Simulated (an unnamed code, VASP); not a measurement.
# N: VASP beside the unnamed code

The input POSCAR:

```
N
1.0
    3.6290016496      0.0000000000      0.0000000000
   -1.8145008248      3.1428076190      0.0000000000
    0.0000000000      0.0000000000      5.8900000000
N
2
Direct
    0.3015146501      0.6030293003      0.2500000000
    0.6666666667      0.3333333333      0.7500000000
```

The input INCAR.step1:

```
PREC = Accurate ; ENCUT = 520
ISMEAR = 0 ; SIGMA = 0.05
LREAL = False ; LASPH = True
NELM = 150 ; ISPIN = 2
MAGMOM = 3.2 3.2 ; NBANDS = 16
GGA = PE ; ALGO = Normal
EDIFF = 1E-4 ; LWAVE = True
LCHARG = False
```

Contents of INCAR.step2:

```
PREC = Accurate ; ENCUT = 520
EDIFF = 1E-7 ; ISMEAR = 0
SIGMA = 0.05 ; LREAL = False
LASPH = True ; NELM = 150
ALGO = Normal ; ISIF = 2
LWAVE = False ; LCHARG = True
ISPIN = 2 ; MAGMOM = 3.2 3.2
LORBIT = 11 ; METAGGA = R2SCAN
LMIXTAU = True ; LELF = True
LVHAR = True ; NBANDS = 16
ISTART = 1
```

Contents of KPOINTS:

```
Automatic mesh
0
Gamma
  6 6 4
```

Input for the unnamed code:

```yaml
crystal:
  lattice:
    - [3.6290016496, 0.0, 0.0]
    - [-1.8145008248, 3.142807619, 0.0]
    - [0.0, 0.0, 5.89]
  atoms:
    - { symbol: "N", position: [0.3015146501, 0.6030293003, 0.25], spin: 3.2 }
    - { symbol: "N", position: [0.6666666667, 0.3333333333, 0.75], spin: 3.2 }
basis:
  ecutwfc: 500
kpoints:
  mp_grid: { grid: [6, 6, 4] }
hamiltonian:
  xc: r2scan
scf:
  occupations: { method: gaussian, width: 0.05 }
output:
  forces: true
  stress: true
  eigenvalues: true
  populations: true
magnetization:
  spin_polarized: true
```

Alike in both runs: task single point; functional r2SCAN; k mesh 6 × 6 × 4; occupations gaussian, width 0.05 eV; collinear spin.

|  | VASP | unnamed code |
| --- | --- | --- |
| version | VASP 6.6.1 | unnamed code |
| potentials or method | VASP PAW PBE potentials, release 64 (N) | scalar-relativistic, plane waves, PAW |
| plane-wave cutoff (eV) | 520 | 500 |
| valence electrons in the cell | 10 | 10 |

```csv
,VASP,unnamed code,unnamed code less VASP
gap on the k mesh at the Fermi level (eV),3.91,3.91,-0.004
least direct gap on the mesh (eV),3.91,3.91,-0.004
pressure (GPa),0.2,0.3,+0.15
rms of the force components (eV/Å),0.004,0.004,-0.0001
net moment per atom (μB),3.00,3.00,0.000
size of the moment on the site where the two differ most (μB),1.99,2.90,+0.910
```

VASP's potentials were made for PBE, not for r2SCAN. Site moments also hang on the region over which each program counts them. Atom by atom the forces differ by 0.000 eV/Å (rms over components). The unnamed code's warnings: stability check not made.

Time and hardware:

|  | VASP | unnamed code |
| --- | --- | --- |
| wall time | not given | 21 s |
| run on | 1 core | 1 thread |
| processor | AMD EPYC 7R13 | Arm Neoverse V1 |
| launch command | `mpirun -np 1 vasp_std > vasp.out` | `dft run input.yaml --threads 1 --pin off --max-ram 2560MiB --backend cpu --events-out ev --progress --plain --runs-dir out` |

Each time is that of a single run on a shared host, so it is rough. A run may also have computed things that aren't shown. The unnamed code was a development build. These times show the scale of the cost.
